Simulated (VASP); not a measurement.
Wanted: the native input for a VASP 6.6.1 run.

| Quantity | Value |
| --- | --- |
| Task | relaxation of cell and atoms |
| Functional | PBEsol |
| Potentials or basis | VASP PAW PBE potentials, release 64 (Sn_d, O, Se) |
| Cutoff | 700 eV |
| k mesh | 12 × 12 × 1 |
| Occupations | fermi-dirac, width 0.02 eV |
| Spin | no spin polarisation |
| Dipole correction | yes |
| Further INCAR settings | ALGO = Normal; EDIFF = 1e-07; NELMDL = -8; IBRION = 2; EDIFFG = -0.005; NSW = 80; ISIF = 3 |

The structure of SnSeO lies in POSCAR:

```
SnSeO
1.0
    3.5498953373      0.0000000000      0.0000000000
   -1.7749476687      3.0742995429      0.0000000000
    0.0000000000      0.0000000000     29.2993396888
Sn O Se
1 1 1
Direct
    0.0000000000      0.0000000000      0.3159433957
    0.3333333333      0.6666666667      0.3469788418
    0.6666666667      0.3333333333      0.2586002366
```

These files were run (other wordings do the same):

INCAR

```
  ALGO = Normal
  DIPOL = 0.5 0.5 0.307
  EDIFF = 1E-7
  EDIFFG = -0.005
  ENCUT = 700
  GGA = PS
  GGA_COMPAT = False
  IBRION = 2
  IDIPOL = 3
  ISIF = 3
  ISMEAR = -1
  LASPH = True
  LATTICE_CONSTRAINTS = .TRUE. .TRUE. .FALSE.
  LCHARG = False
  LDIPOL = True
  LREAL = False
  LWAVE = False
  NELM = 120
  NELMDL = -8
  NELMIN = 4
  NSW = 80
  PREC = Accurate
  SIGMA = 0.02
```

KPOINTS

```
k-points
0
Gamma
  12 12 1
```

Potentials or basis: VASP PAW PBE potentials, release 64 (Sn_d, O, Se).

Run with:

```bash
$ cat potpaw_PBE.64/Sn_d/POTCAR potpaw_PBE.64/O/POTCAR potpaw_PBE.64/Se/POTCAR > POTCAR
$ mpirun -np 1 vasp_std > vasp.out
```

Results of the run:

```
Relaxed cell                          : a = 3.495 Å, b = 3.495 Å, c = 29.299 Å, α = 90.00°, β = 90.00°, γ = 120.00°
Space group after relaxing (to 0.1 Å) : P3m1 (No. 156)
Energy gained by relaxing             : 7.0 meV/atom
Ionic steps                           : 8
Band gap on the k mesh                : zero (bands 13 and 14 overlap by 0.04 eV)
```

Caveat: the relaxation moved the vacuum too, so the length across it says nothing of the material; spin-orbit coupling is left out, which moves the levels of the heavy elements.

Run time: 14 min on 1 thread of AMD EPYC 9R45 96-Core Processor (Zen 5), with other jobs on the host, peak memory 0.73 GiB.
